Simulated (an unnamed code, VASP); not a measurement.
Two plane-wave programs on NbN

```
CELL_PARAMETERS angstrom
0.00000 2.21072 2.21072
2.21072 0.00000 2.21072
2.21072 2.21072 0.00000
ATOMIC_POSITIONS crystal
Nb 0.00000 0.00000 0.00000
N 0.50000 0.50000 0.50000
```

Alike in both runs: functional PBE; k mesh 16 × 16 × 16; occupations gaussian, width 0.1 eV; no spin polarisation.

The unnamed code relaxed the structure, and its values are those at the end. VASP's run is a single point on that final structure, the one shown.

```csv
,VASP,unnamed code
version,VASP 6.6.1,unnamed code
potentials or method,"VASP PAW PBE potentials, release 64 (Nb_sv, N)","scalar-relativistic, plane waves, PAW"
plane-wave cutoff (eV),600,420
valence electrons in the cell,18,18
```

```csv
,VASP,unnamed code,unnamed code less VASP
gap on the k mesh at the Fermi level (eV),none,none,-
pressure (GPa),-0.7,0.0,+0.66
```

A gap of «none» marks a metal or a gap that the smearing closes. The functional is the same, so the differences come from potentials, cutoffs and numerics.

Cost of the runs:

- unnamed code: 8.8 s of wall time on 4 threads of an AMD EPYC 7R43 (Zen 3), started by `dft run input.yaml --threads 4 --pin off --max-ram 11264MiB --backend cpu --events-out ev --progress --plain --runs-dir out`.

Each time is that of a single run on a shared host, so it is rough. The unnamed code's time covers its whole relaxation, of 7 steps. The unnamed code was a development build. These times show the scale of the cost.
